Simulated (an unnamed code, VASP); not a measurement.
**YMg2O2: VASP beside the unnamed code**

```xyz
5
Lattice="-2.7211 2.7211 2.5910 2.7211 -2.7211 2.5910 2.7211 2.7211 -2.5910" Properties=species:S:1:pos:R:3 pbc="T T T"
Y     0.0000    0.0000    2.5910
Mg    0.0000    2.7211    0.0000
Mg    2.7211    0.0000    0.0000
O     0.0000    0.0000    4.5203
O     0.0000    0.0000    0.6618
```

Alike in both runs: task relaxation of cell and atoms; functional PBE; k mesh 4 × 4 × 4; occupations gaussian, width 0.1 eV; no spin polarisation.

|  | VASP | unnamed code |
| --- | --- | --- |
| version | VASP 6.6.1 | unnamed code |
| potentials or method | VASP PAW PBE potentials, release 64 (Y_sv, Mg_sv, O) | scalar-relativistic, plane waves, PAW |
| plane-wave cutoff (eV) | 840 | 420 |
| valence electrons in the cell | 43 | 43 |

VASP gave:

* gap on the k mesh at the Fermi level, each at its own relaxed structure (eV): none
* relaxed volume (Å³/atom): 24.67
* relaxed length of the cell vector where the two differ most in proportion (Å): 5.471

Task: Estimate the unnamed code's values.

Result: gap on the k mesh at the Fermi level, each at its own relaxed structure (eV): none; relaxed volume (Å³/atom): 24.65; relaxed length of the cell vector where the two differ most in proportion (Å): 5.469.

A gap of «none» marks a metal or a gap that the smearing closes.

The k mesh is coarse, so the values compare programs but aren't converged. Noted on VASP's run: the volume moved by over 15 %.

Time and hardware:

|  | VASP | unnamed code |
| --- | --- | --- |
| wall time | not given | 28 s |
| run on | 1 core | 1 thread |
| processor | AMD EPYC 9R45 (Zen 5) | Arm Neoverse V2 |
| launch command | `mpirun -np 1 vasp_std > vasp.out` | `dft run input.yaml --threads 1 --pin off --max-ram 2560MiB --backend cpu --events-out ev --progress --plain --runs-dir out` |

Each time is that of a single run on a host shared with other jobs, which can slow it. The unnamed code's time covers its whole relaxation, of 13 steps. The unnamed code was a development build.
